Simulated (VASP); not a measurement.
ZnSnP2:

```
Zn Sn P
1.0
     4.00522    0.08611    0.00000
     0.08611    4.00522    0.00000
     0.00000    0.00000    5.62996
Zn Sn P
1 1 2
Direct
  0.00000 0.00000 0.00000
  0.50000 0.50000 0.50000
  0.00000 0.50000 0.22692
  0.50000 0.00000 0.77308
```

This cell differs from its parent crystal: shear xy strain +4.3%.

Base run:

```yaml
Program: VASP 6.6.1
Functional: PBE
Potentials_or_basis: VASP PAW PBE potentials, release 64 (Zn, Sn_d, P)
Cutoff: 500 eV
k_mesh: 6 × 6 × 4
Occupations: fermi-dirac, width 0.02 eV
Spin: no spin polarisation
```

Its results: band gap on the k mesh 0.45 eV (least direct gap 0.47 eV); pressure 2.0 GPa; largest force 0.071 eV/Å.

Task: The run is repeated on the same cell with these changes: functional from PBE to r2SCAN; cutoff from 500 eV to 550 eV; occupations from fermi-dirac, width 0.02 eV to gaussian, width 0.01 eV. What comes out?

Result: Band gap on the k mesh 0.74 eV (least direct gap 0.82 eV); pressure -0.1 GPa; largest force 0.019 eV/Å.

Caveats: semilocal functionals underestimate gaps, and a narrow one can read as zero; spin-orbit coupling is left out, which moves the levels of the heavy elements; the PAW data sets were made with another functional, which shifts forces and pressure a little (at least some runs).

A k mesh can miss the band edges.

Wall times with 4 atoms in the input: PBE single point, 80 s; r2SCAN single point, 5.4 min. They ran on one MPI rank of Intel Xeon 8259CL. Launch command: `mpirun -np 1 vasp_std > vasp.out`. This isn't a like-for-like benchmark. The hosts were shared with other jobs, which can slow a run.
